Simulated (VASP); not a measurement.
# Fe (Fd-3m) in VASP: a series of runs, part 2 of 2

VASP 6.6.1. Earlier steps stand in the parts before.

## Step 3: Single point, BLYP, collinear spin, antiferromagnetic start (volume scaled by 1.08)

INCAR

```
  AGGAC = 1.0
  AGGAX = 1.0
  ALDAC = 0.0
  ALDAX = 1.0
  ALGO = Normal
  EDIFF = 1E-6
  ENCUT = 520
  GGA = B5
  ISIF = 2
  ISMEAR = -1
  ISPIN = 2
  LASPH = T
  LCHARG = F
  LMAXMIX = 4
  LORBIT = 11
  LREAL = F
  LWAVE = F
  MAGMOM = 2.5 -2.5
  NBANDS = 19
  NELM = 150
  PREC = Accurate
  SIGMA = 0.05
```

KPOINTS

```
k-points
0
Gamma
  12 12 12
```

POSCAR

```
Fe
1.0
    0.0000000000      2.5346588996      2.5346588996
    2.5346588996      0.0000000000      2.5346588996
    2.5346588996      2.5346588996      0.0000000000
Fe
2
Direct
    0.1250000000      0.1250000000      0.1250000000
    0.8750000000      0.8750000000      0.8750000000
```

Potentials or basis: VASP PAW PBE potentials, release 64 (Fe).

Command:

```sh
$ cat potpaw_PBE.64/Fe/POTCAR > POTCAR
$ mpirun -np 1 vasp_std > vasp.out
```

OUTCAR:

```text
EDIFF = 1E-6
   ENCUT = 520
   GGA = B5
   ISIF = 2
   ISMEAR = -1
   ISPIN = 2
   LASPH = T
   LORBIT = 11
   LREAL = F
   NELM = 150
   PREC = Accurate

 ion  position               nearest neighbor table
   1  0.125  0.125  0.125-   2 2.20   2 2.20   2 2.20   2 2.20
   2  0.875  0.875  0.875-   1 2.20   1 2.20   1 2.20   1 2.20

  LATTYP: Found a face centered cubic cell.
 ALAT       =     5.0693177992

  Lattice vectors:

 A1 = (   0.0000000000,   2.5346588996,   2.5346588996)
 A2 = (   2.5346588996,   0.0000000000,   2.5346588996)
 A3 = (   2.5346588996,   2.5346588996,   0.0000000000)

Analysis of symmetry for initial positions (statically):
=====================================================================
 Subroutine PRICEL returns:
 Original cell was already a primitive cell.

 Routine SETGRP: Setting up the symmetry group for a
 face centered cubic supercell.

 Subroutine GETGRP returns: Found 48 space group operations
 (whereof 12 operations were pure point group operations)
 out of a pool of 48 trial point group operations.

The static configuration has the point symmetry D_3d.
 The point group associated with its full space group is O_h .

Analysis of symmetry for dynamics (positions and initial velocities):
=====================================================================
 Subroutine PRICEL returns:
 Original cell was already a primitive cell.

 Routine SETGRP: Setting up the symmetry group for a
 face centered cubic supercell.

 Subroutine GETGRP returns: Found 48 space group operations
 (whereof 12 operations were pure point group operations)
 out of a pool of 48 trial point group operations.

The dynamic configuration has the point symmetry D_3d.
 The point group associated with its full space group is O_h .

Analysis of structural, dynamic, and magnetic symmetry:
=====================================================================
 Subroutine PRICEL returns:
 Original cell was already a primitive cell.

 Routine SETGRP: Setting up the symmetry group for a
 face centered cubic supercell.
[... 144 lines left out ...]

 number of electron      16.0000011 magnetization       0.0000000

 Free energy of the ion-electron system (eV)
  ---------------------------------------------------
  ext. energy  EPLUGINS =         0.00000000
  ---------------------------------------------------
  free energy    TOTEN  =       -12.45531781 eV

  energy without entropy =      -12.43044991  energy(sigma->0) =      -12.44288386

 E-fermi :   3.1210     XC(G=0): -10.2786

 val. band max:        3.1179637639   @ k =   0.4167   0.3333   0.0000
 cond. band min:       3.1312862529   @ k =   0.5000   0.1667   0.0000
 fundamental gap:      0.0133224890
 Fermi energy:         3.1210464274

 spin component 1

 k-point     1 :       0.0000    0.0000    0.0000
  band No.  band energies     occupation
      1      -2.8531      1.00000
      2       0.7888      1.00000
      3       0.7888      1.00000
      4       0.9951      1.00000
      5       0.9951      1.00000
      6       0.9951      1.00000
[... 517 lines left out ...]
     18      21.7421      0.00000
     19      23.0246      0.00000

 [... further k-points ...]

 spin component 2

 k-point     1 :       0.0000    0.0000    0.0000
  band No.  band energies     occupation
      1      -2.8531      1.00000
      2       0.7888      1.00000
      3       0.7888      1.00000
      4       0.9951      1.00000
      5       0.9951      1.00000
      6       0.9951      1.00000
[... 517 lines left out ...]
     18      21.7421      0.00000
     19      23.0246      0.00000

 [... further k-points ...]
[... 5 lines left out ...]
  --------------------------------------------------------------------------------------
  -------------------------------------------------------------------------------------
  Total       -1.9129782     -1.9129782     -1.9129782     -0.0000000      0.0000000      0.0000000
  in kB      -94.1091890    -94.1091890    -94.1091890     -0.0000000      0.0000000      0.0000000
  external PRESSURE =     -94.1091890 kB  Pullay stress =       0.0000000 kB

 VOLUME and BASIS-vectors are now :
 -----------------------------------------------------------------------------
  energy-cutoff  :      520.00
  volume of cell :       32.57
      direct lattice vectors                 reciprocal lattice vectors
     0.000000000  2.534658900  2.534658900    -0.197265202  0.197265202  0.197265202
     2.534658900  0.000000000  2.534658900     0.197265202 -0.197265202  0.197265202
     2.534658900  2.534658900  0.000000000     0.197265202  0.197265202 -0.197265202

 POSITION                                       TOTAL-FORCE (eV/Angst)
 -----------------------------------------------------------------------------------
      0.63366      0.63366      0.63366         0.000000      0.000000      0.000000
      4.43565      4.43565      4.43565        -0.000000     -0.000000     -0.000000
 -----------------------------------------------------------------------------------
    total drift:                                0.000000     -0.000000     -0.000000

  FREE ENERGIE OF THE ION-ELECTRON SYSTEM (eV)
  ---------------------------------------------------
  free  energy   TOTEN  =       -12.4553178141 eV

  energy  without entropy=      -12.4304499135  energy(sigma->0) =      -12.44288386

 total charge

# of ion       s       p       d       tot
------------------------------------------
    1        0.545   0.362   6.405   7.311
    2        0.545   0.362   6.405   7.311
--------------------------------------------------
tot          1.090   0.723  12.809  14.622

 magnetization (x)

# of ion       s       p       d       tot
------------------------------------------
    1       -0.000  -0.000  -0.000  -0.000
    2        0.000   0.000   0.000   0.000
--------------------------------------------------
tot          0.000   0.000   0.000   0.000
```

Run time: 2.8 min. Hardware: 1 thread of Intel Xeon Platinum 8259CL at 2.50GHz (Skylake/Cascade Lake), shared host; peak memory 0.2 GiB.

What came out:

| Quantity | Value |
| --- | --- |
| Free energy | -12.4553 eV |
| Pressure | -9.4 GPa |
| Band gap on the k mesh | zero (filled and empty bands overlap) |
| Net moment | 0.00 μB per cell |
| Valence electrons inside the program's atomic spheres | Fe 7.31 |

Caveat: the starting moments collapsed, and a magnetic state may lie lower; the PAW data sets were made with another functional, which shifts forces and pressure a little.

## Step 4: Single point, BLYP (volume scaled by 0.88)

INCAR

```
PREC     = Accurate       # precision mode
ENCUT    = 520            # plane-wave cutoff, eV
EDIFF    = 1E-6           # SCF threshold, eV
ISMEAR   = -1             # smearing method
SIGMA    = 0.1            # smearing width, eV
LREAL    = False          # projectors in reciprocal space
LASPH    = True           # aspherical terms in the spheres
NELM     = 80             # most SCF steps
ALGO     = Normal         # electronic algorithm
ISIF     = 2              # what is computed and relaxed
LWAVE    = False          # write WAVECAR
LCHARG   = True           # write CHGCAR
GGA      = B5             # functional
ALDAX    = 1.0          
AGGAX    = 1.0          
AGGAC    = 1.0          
ALDAC    = 0.0          
LELF     = True           # ELF
LVHAR    = True         
NBANDS   = 15             # bands
```

KPOINTS

```
Automatic mesh
0
Gamma
  12 12 12
```

POSCAR

```
Fe
1.0
    0.0000000000      2.3686123378      2.3686123378
    2.3686123378      0.0000000000      2.3686123378
    2.3686123378      2.3686123378      0.0000000000
Fe
2
Direct
    0.1250000000      0.1250000000      0.1250000000
    0.8750000000      0.8750000000      0.8750000000
```

Command:

```sh
$ cat potpaw_PBE.64/Fe/POTCAR > POTCAR
$ mpirun -np 1 vasp_std > vasp.out
```

It took 73 s on 1 thread of Intel Xeon Platinum 8259CL at 2.50GHz (Skylake/Cascade Lake), shared host; peak memory 0.16 GiB.

The run converged. Its results:

| Item | Value |
| --- | --- |
| Free energy | -12.3652 eV |
| Pressure | 21.3 GPa |
| Band gap on the k mesh | zero (band 8 reaches 5.14 eV, above the bottom of band 9 at 4.38 eV) |

Levels at points of the mesh, in eV from the Fermi level:
```
           k point  band 4  band 5  band 6  band 7  band 8  band 9  band 10  band 11  band 12  band 13
(0.00, 0.00, 0.00)   -2.69   -2.69   -2.69   -0.46   -0.46   -0.46     1.39     1.39    15.31    15.31
(0.50, 0.00, 0.00)   -2.94   -2.74   -2.74   -0.99    0.20    0.20     1.09     1.09     2.78    11.58
(0.50, 0.50, 0.00)   -2.65   -1.35   -1.35   -0.84   -0.84    1.32     1.32     3.07     3.07     5.85
```

Caveat: the PAW data sets were made with another functional, which shifts forces and pressure a little; the run has no spin polarisation.

## Step 5: Single point, BLYP (volume scaled by 0.92)

INCAR

```
PREC = Accurate
ENCUT = 520
EDIFF = 1E-6
ISMEAR = -1
SIGMA = 0.1
LREAL = False
LASPH = True
NELM = 80
ALGO = Normal
ISIF = 2
LWAVE = False
LCHARG = True
GGA = B5
ALDAX = 1.0
AGGAX = 1.0
AGGAC = 1.0
ALDAC = 0.0
LELF = True
LVHAR = True
NBANDS = 15
```

KPOINTS

```
regular mesh
0
Gamma
  12 12 12
```

POSCAR

```
Fe
1.0
    0.0000000000      2.4039699735      2.4039699735
    2.4039699735      0.0000000000      2.4039699735
    2.4039699735      2.4039699735      0.0000000000
Fe
2
Direct
    0.1250000000      0.1250000000      0.1250000000
    0.8750000000      0.8750000000      0.8750000000
```

Command:

```sh
$ cat potpaw_PBE.64/Fe/POTCAR > POTCAR
$ mpirun -np 1 vasp_std > vasp.out
```

It took 71 s on 1 thread of Intel Xeon Platinum 8259CL at 2.50GHz (Skylake/Cascade Lake), shared host; peak memory 0.16 GiB.

Results (log left out):

```
Free energy            : -12.4907 eV
Pressure               : 12.3 GPa
Band gap on the k mesh : zero (band 8 reaches 4.71 eV, above the bottom of band 9 at 3.99 eV)
```

Levels at points of the mesh, in eV from the Fermi level:
| k point | band 5 | band 6 | band 7 | band 8 | band 9 | band 10 | band 11 | band 12 |
| --- | --- | --- | --- | --- | --- | --- | --- | --- |
| (0.00, 0.00, 0.00) | -2.56 | -2.56 | -0.44 | -0.44 | -0.44 | 1.30 | 1.30 | 14.85 |
| (0.50, 0.00, 0.00) | -2.60 | -2.60 | -0.96 | 0.18 | 0.18 | 1.02 | 1.02 | 2.62 |
| (0.50, 0.50, 0.00) | -1.35 | -1.35 | -0.79 | -0.79 | 1.24 | 1.24 | 2.92 | 2.92 |

Caveat: the PAW data sets were made with another functional, which shifts forces and pressure a little; the run has no spin polarisation.
